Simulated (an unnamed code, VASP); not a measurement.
YN: VASP beside the unnamed code

```xyz
2
Lattice="0.0000 2.4385 2.4385 2.4385 0.0000 2.4385 2.4385 2.4385 0.0000" Properties=species:S:1:pos:R:3 pbc="T T T"
Y     0.0000    0.0000    0.0000
N     2.4385    2.4385    2.4385
```

Alike in both runs: functional r2SCAN; k mesh 9 × 9 × 9; no spin polarisation.

```csv
,VASP,unnamed code
version,VASP 6.6.1,unnamed code
potentials or method,"VASP PAW PBE potentials, release 64 (Y_sv, N)",unnamed-code PAW
plane-wave cutoff (eV),660,500
occupations,"gaussian, width 0.01 eV",fixed
valence electrons in the cell,16,16
task,single point,atomic charges
```

```tsv
	VASP	unnamed code	unnamed code less VASP
gap on the k mesh at the Fermi level (eV)	0.64	0.62	-0.014
least direct gap on the mesh (eV)	1.05	1.03	-0.019
pressure (GPa)	1.7	2.0	+0.30
```

VASP's potentials were made for PBE, not for r2SCAN.

Noted on the unnamed code's run: odd divisions of the mesh miss points on the zone boundary, where band edges often lie, so the gap on the mesh can be too wide.

Time and hardware:

|  | VASP | unnamed code |
| --- | --- | --- |
| wall time | not given | 6.8 s |
| run on | 1 core | 2 threads |
| processor | AMD EPYC 7R43 (Zen 3) | Arm Neoverse V1 |
| launch command | `mpirun -np 1 vasp_std > vasp.out` | `dft run input.yaml --threads 2 --pin off --max-ram 5120MiB --backend cpu --events-out ev --progress --plain --runs-dir out` |

Each run was timed once on a host shared with other jobs, which can slow it. A run may also have computed things that aren't shown. The unnamed code was a development build.
